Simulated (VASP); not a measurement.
# HfSiF (P3m1) in VASP: notebook, part 2 of 2

VASP 6.6.1.

## Step 4: Single point, PBE

This run uses another cell than the first one, of 15.25 Å³/atom, 0.725 times its volume.

INCAR

```
PREC = Accurate ; ENCUT = 520
EDIFF = 1E-6 ; ISMEAR = 0
SIGMA = 0.1 ; LREAL = F
LASPH = T ; NELM = 100
ALGO = Normal ; ISIF = 2
LWAVE = F ; LCHARG = T
GGA = PE ; LELF = T
LVHAR = T ; NBANDS = 18
```

KPOINTS

```
regular mesh
0
Gamma
  6 6 4
```

POSCAR

```
HfSiF
1.0
    2.9411062500      0.0000000000      0.0000000000
   -1.4705531300      2.5470727300      0.0000000000
    0.0000000000      0.0000000000      6.1053206400
Hf Si F
1 1 1
Direct
    0.0000000000      0.0000000000      0.1685556400
    0.0000000000      0.0000000000      0.6400791100
    0.6666666700      0.3333333300      0.6930428600
```

Potentials or basis: VASP PAW PBE potentials, release 64 (Hf_pv, Si, F).

On the command line:

```console
> cat potpaw_PBE.64/Hf_pv/POTCAR potpaw_PBE.64/Si/POTCAR potpaw_PBE.64/F/POTCAR > POTCAR
> mpirun -np 1 vasp_std > vasp.out
```

OUTCAR:

```text
PREC = Accurate
   ENCUT = 520
   EDIFF = 1E-6
   ISMEAR = 0
   LREAL = F
   LASPH = T
   NELM = 100
   ISIF = 2
   GGA = PE

 ion  position               nearest neighbor table
   1  0.000  0.000  0.169-   2 2.88   2 3.23
   2  0.000  0.000  0.640-   3 1.73   3 1.73   3 1.73   1 2.88   1 3.23
   3  0.667  0.333  0.693-   2 1.73   2 1.73   2 1.73

  LATTYP: Found a hexagonal cell.
 ALAT       =     2.9411062500
 C/A-ratio  =     2.0758585787

  Lattice vectors:

 A1 = (   2.9411062500,   0.0000000000,   0.0000000000)
 A2 = (  -1.4705531300,   2.5470727300,   0.0000000000)
 A3 = (   0.0000000000,   0.0000000000,   6.1053206400)

Analysis of symmetry for initial positions (statically):
=====================================================================
 Subroutine PRICEL returns:
 Original cell was already a primitive cell.

 Routine SETGRP: Setting up the symmetry group for a
 hexagonal supercell.

 Subroutine GETGRP returns: Found  6 space group operations
 (whereof  6 operations were pure point group operations)
 out of a pool of 24 trial point group operations.

The static configuration has the point symmetry C_3v.

Analysis of symmetry for dynamics (positions and initial velocities):
=====================================================================
 Subroutine PRICEL returns:
 Original cell was already a primitive cell.

 Routine SETGRP: Setting up the symmetry group for a
 hexagonal supercell.

 Subroutine GETGRP returns: Found  6 space group operations
 (whereof  6 operations were pure point group operations)
 out of a pool of 24 trial point group operations.

The dynamic configuration has the point symmetry C_3v.

 Subroutine INISYM returns: Found  6 space group operations
 (whereof  6 operations are pure point group operations),
 and found     1 'primitive' translations

----------------------------------------------------------------------------------------

                                     Primitive cell

  volume of cell :      45.7362

  direct lattice vectors                    reciprocal lattice vectors
     2.941106250  0.000000000  0.000000000     0.340008118  0.196303779  0.000000000
    -1.470553130  2.547072730  0.000000000     0.000000000  0.392607556  0.000000000
     0.000000000  0.000000000  6.105320640     0.000000000  0.000000000  0.163791561

  length of vectors
     2.941106250  2.941106254  6.105320640     0.392607557  0.392607556  0.163791561

  position of ions in fractional coordinates (direct lattice)
     0.000000000  0.000000000  0.168555640
     0.000000000  0.000000000  0.640079110
     0.666666670  0.333333330  0.693042860

  ion indices of the primitive-cell ions
   primitive index   ion index
                 1           1
                 2           2
                 3           3

----------------------------------------------------------------------------------------

 KPOINTS: regular mesh

Automatic generation of k-mesh.
 Grid dimensions read from file:
 generate k-points for:    6    6    4

 Generating k-lattice:

  Cartesian coordinates                     Fractional coordinates (reciprocal lattice)
     0.056668020  0.032717296  0.000000000     0.166666667  0.000000000  0.000000000
     0.000000000  0.065434593  0.000000000     0.000000000  0.166666667  0.000000000
     0.000000000  0.000000000  0.040947890     0.000000000  0.000000000  0.250000000

  Length of vectors
     0.065434593  0.065434593  0.040947890

  Shift w.r.t. Gamma in fractional coordinates (k-lattice)
     0.000000000  0.000000000  0.000000000

 Subroutine IBZKPT returns following result:
 ===========================================

 Found     24 irreducible k-points:

 Following reciprocal coordinates:
            Coordinates               Weight
  0.000000  0.000000  0.000000      1.000000
  0.166667  0.000000  0.000000      6.000000
  0.333333 -0.000000  0.000000      6.000000
  0.500000 -0.000000  0.000000      3.000000
  0.166667  0.166667  0.000000      6.000000
  0.333333  0.166667  0.000000     12.000000
[... 16 lines left out ...]
  0.333333  0.166667  0.500000     12.000000
  0.333333  0.333333  0.500000      2.000000
   k-points           NKPTS =     24   k-points in BZ     NKDIM =     24   number of bands    NBANDS=     18
   number of dos      NEDOS =    301   number of ions     NIONS =      3
   total plane-waves  NPLWV =  27648
   dimension x,y,z NGX =    24 NGY =   24 NGZ =   48
   dimension x,y,z NGXF=    48 NGYF=   48 NGZF=   96
   ions per type =               1   1   1
   NGX,Y,Z   is equivalent  to a cutoff of  13.57, 13.57, 13.07 a.u.
   NGXF,Y,Z  is equivalent  to a cutoff of  27.13, 27.13, 26.14 a.u.
 SYSTEM =  unknown system
   PREC   = accura    normal or accurate (medium, high low for compatibility)
   ISTART =      0    job   : 0-new  1-cont  2-samecut
   ICHARG =      2    charge: 1-file 2-atom 10-const
   ISPIN  =      1    spin polarized calculation?
   LNONCOLLINEAR =      F non collinear calculations
   LSORBIT =      F    spin-orbit coupling
   LASPH  =      T    aspherical Exc in radial PAW
   ENCUT  =  520.0 eV  38.22 Ry    6.18 a.u.   5.47  5.47 11.35*2*pi/ulx,y,z
   NELM   =    100;   NELMIN=  2; NELMDL= -5     # of ELM steps
   EDIFF  = 0.1E-05   stopping-criterion for ELM
   LREAL  =      F    real-space projection
   EDIFFG = 0.1E-04   stopping-criterion for IOM
   NSW    =      0    number of steps for IOM
   IBRION =     -1    ionic relax: 0-MD 1-quasi-New 2-CG
   NFREE  =      0    steps in history (QN), initial steepest desc. (CG)
   ISIF   =      2    stress and relaxation
   ISYM   =      2    0-nonsym 1-usesym 2-fastsym
   POTIM  = 0.5000    time-step for ionic-motion
   TEBEG  =    0.0;   TEEND  =   0.0 temperature during run
   PSTRESS=    0.0 pullay stress
   NELECT =      21.0000    total number of electrons
   NUPDOWN=      -1.0000    fix difference up-down
   EMIN   =  10.00;   EMAX   =-10.00  energy-range for DOS
   EFERMI =   0.00;   METHOD = LEGACY
   ISMEAR =     0;   SIGMA  =   0.10  broadening in eV -4-tet -1-fermi 0-gaus
   EFERMI_NEDOS =   21; number of points for ismear=-14 and -15
   IALGO  =     38    algorithm
   IMIX   =      4    mixing-type and parameters
     AMIX     =   0.40;   BMIX     =  1.00
     AMIX_MAG =   1.60;   BMIX_MAG =  1.00
  volume/ion in A,a.u.               =      15.25       102.88
  Fermi-wavevector in a.u.,A,eV,Ry     =   1.262974  2.386675 21.702699  1.595103
  Thomas-Fermi vector in A             =   2.396355
   LORBIT       =      0    0 simple, 1 ext, 2 COOP (PROOUT), +10 PAW based schemes
   GGA     = PE    functional components
   LHFCALC =     F    Hartree Fock is set to
   AEXX    =    0.0000 exact exchange contribution
   IVDW    =     0    specifies the selected vdW correction
   LEPSILON=     F    determine dielectric tensor
   LRPA    =     F    only Hartree local field effects (RPA)
 non-spin polarized calculation
 Gauss-broadening in eV      SIGMA  =   0.10
  energy-cutoff  :      520.00
  volume of cell :       45.74
 maximum number of plane-waves:      1265
 NGX is ok and might be reduce to    24
   NGX = 11   NGY = 11   NGZ = 23

 number of electron      20.9999997 magnetization

 Free energy of the ion-electron system (eV)
  ---------------------------------------------------
  ext. energy  EPLUGINS =         0.00000000
  ---------------------------------------------------
  free energy    TOTEN  =       -14.36501449 eV

  energy without entropy =      -14.34905706  energy(sigma->0) =      -14.35703577

 E-fermi :   6.9160     XC(G=0): -10.9967

 val. band max:        6.8875637334   @ k =   0.3333   0.1667   0.0000
 cond. band min:       6.9510831274   @ k =   0.3333   0.3333   0.2500
 fundamental gap:      0.0635193940
 Fermi energy:         6.9159533336

 k-point     1 :       0.0000    0.0000    0.0000
  band No.  band energies     occupation
      1     -24.2931      2.00000
      2     -23.5324      2.00000
      3     -22.8098      2.00000
      4     -22.8098      2.00000
      5      -5.5964      2.00000
      6      -5.5964      2.00000
[... 10 lines left out ...]
     17      12.4426      0.00000
     18      13.9021      0.00000
[... 463 lines left out ...]
 k-point    24 :       0.3333    0.3333    0.5000
  band No.  band energies     occupation
      1     -23.7375      2.00000
      2     -23.6583      2.00000
      3     -23.6573      2.00000
      4     -23.3192      2.00000
      5      -7.7729      2.00000
      6      -7.3357      2.00000
[... 10 lines left out ...]
     17      13.4154      0.00000
     18      15.5732      0.00000

------------------------ aborting loop because EDIFF is reached ----------------------------------------

  FORCE on cell =-STRESS in cart. coord.  units (eV):
  Direction    XX          YY          ZZ          XY          YZ          ZX
  --------------------------------------------------------------------------------------
  -------------------------------------------------------------------------------------
  Total       16.5782186     16.5782187     -2.0130523     -0.0000000      0.0000000      0.0000000
  in kB      580.7482475    580.7482485    -70.5188293     -0.0000011      0.0000000      0.0000000
  external PRESSURE =     363.6592222 kB  Pullay stress =       0.0000000 kB

 VOLUME and BASIS-vectors are now :
 -----------------------------------------------------------------------------
  energy-cutoff  :      520.00
  volume of cell :       45.74
      direct lattice vectors                 reciprocal lattice vectors
     2.941106250  0.000000000  0.000000000     0.340008118  0.196303779  0.000000000
    -1.470553130  2.547072730  0.000000000     0.000000000  0.392607556  0.000000000
     0.000000000  0.000000000  6.105320640     0.000000000  0.000000000  0.163791561

 POSITION                                       TOTAL-FORCE (eV/Angst)
 -----------------------------------------------------------------------------------
      0.00000      0.00000      1.02909         0.000000     -0.000000      0.693020
      0.00000      0.00000      3.90789         0.000000      0.000000     -3.451188
      1.47055      0.84902      4.23125        -0.000000     -0.000000      2.758168
 -----------------------------------------------------------------------------------
    total drift:                               -0.000027      0.000016      0.000563

  FREE ENERGIE OF THE ION-ELECTRON SYSTEM (eV)
  ---------------------------------------------------
  free  energy   TOTEN  =       -14.3650144878 eV

  energy  without entropy=      -14.3490570551  energy(sigma->0) =      -14.35703577
```

stdout:

```text
POSCAR found type information on POSCAR HfSiF
 POSCAR found :  3 types and       3 ions
 scaLAPACK will be used
 LDA part: xc-table for (Slater+PW92), standard interpolation
 POSCAR, INCAR and KPOINTS ok, starting setup
 FFT: planning ... GRIDC
 FFT: planning ... GRID_SOFT
 FFT: planning ... GRID
 WAVECAR not read
 entering main loop
```

Wall time 12 s (1 thread of Intel Xeon Platinum 8488C (Sapphire Rapids), shared host); peak memory 0.18 GiB.

Results:

* Free energy: -14.3650 eV
* Pressure: 36.4 GPa
* Largest force: 3.451 eV/Å

Forces on the atoms (eV/Å):
```
Hf   0.000  0.000  0.693
Si   0.000  0.000 -3.451
F    0.000  0.000  2.758
```

Stress tensor (GPa, compression positive):
```
58.07  0.00  0.00
 0.00 58.07  0.00
 0.00  0.00 -7.05
```

Caveat: the k points lie up to 0.41 Å⁻¹ apart; spin-orbit coupling is left out, which moves the levels of the heavy elements; an odd number of electrons without spin polarisation forces a metal; a magnetic or distorted state may lie lower.

## Step 5: Overview

| task | cell | k mesh | cutoff (eV) | gap on the mesh (eV) | pressure (GPa) | largest force (eV/Å) |
| --- | --- | --- | --- | --- | --- | --- |
| single point | a = 2.968, b = 2.968, c = 8.261 Å, angles 90.0, 90.0, 120.0°, 3 atoms | 18 × 18 × 6 | 520 | none | -0.6 | 0.15 |
| relaxation of cell and atoms | relaxed from a = 2.954, b = 2.954, c = 7.960 Å, angles 90.0, 90.0, 120.0°, 3 atoms | 18 × 18 × 6 | 600 | none | 0.0 | 0.01 |
| single point | a = 2.941, b = 2.941, c = 6.105 Å, angles 90.0, 90.0, 120.0°, 3 atoms | 6 × 6 × 4 | 520 | none | 36.4 | 3.45 |

Alike in all rows: level PBE; potentials or basis VASP PAW PBE potentials, release 64 (Hf_pv, Si, F); no spin polarisation; smearing gaussian 0.1 eV.

Caveats: some runs use coarse meshes; spin-orbit coupling is left out, which moves the levels of the heavy elements; an odd number of electrons without spin polarisation forces a metal; a magnetic or distorted state may lie lower.

Absolute energies hang on the potentials; compare differences alone.
